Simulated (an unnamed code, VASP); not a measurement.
# SnO: VASP beside the unnamed code

```
Sn O
1.0
     3.93597    0.00000    0.00000
     0.00000    3.37684    0.00000
     0.00000    0.00000   22.82804
Sn O
4 4
Cartesian
  0.5069 0.8442 7.1640
  2.4749 2.5326 4.5000
  -1.4611 -0.8442 13.6280
  0.5069 0.8442 10.9640
  1.6972 2.5326 6.4980
  -0.2707 0.8442 5.1660
  -0.2707 0.8442 12.9620
  -2.2387 -0.8442 11.6300
```

Alike in both runs: task single point; functional PBE; dispersion D3(BJ); k mesh 7 × 8 × 1; occupations gaussian, width 0.05 eV; no spin polarisation.

|  | VASP | unnamed code |
| --- | --- | --- |
| version | VASP 6.6.1 | unnamed code |
| potentials or method | VASP PAW PBE potentials, release 64 (Sn_d, O) | scalar-relativistic, plane waves, PAW |
| plane-wave cutoff (eV) | 520 | 420 |
| valence electrons in the cell | 80 | 80 |

```tsv
	VASP	unnamed code	unnamed code less VASP
gap on the k mesh at the Fermi level (eV)	1.74	1.75	+0.011
least direct gap on the mesh (eV)	1.74	1.75	+0.011
rms of the force components (eV/Å)	0.057	0.066	+0.0093
```

Time and hardware:

|  | VASP | unnamed code |
| --- | --- | --- |
| wall time | not given | 33 s |
| run on | 1 core | 1 thread |
| processor | virtual AMD Turin | Arm Neoverse V2 |
| launch command | `mpirun -np 1 vasp_std > vasp.out` | `dft run input.yaml --threads 1 --pin off --max-ram 3072MiB --backend cpu --events-out ev --progress --plain --runs-dir out` |

Each time is that of a single run on a host shared with other jobs, which can slow it. A run may also have computed things that aren't shown. The unnamed code was a development build.
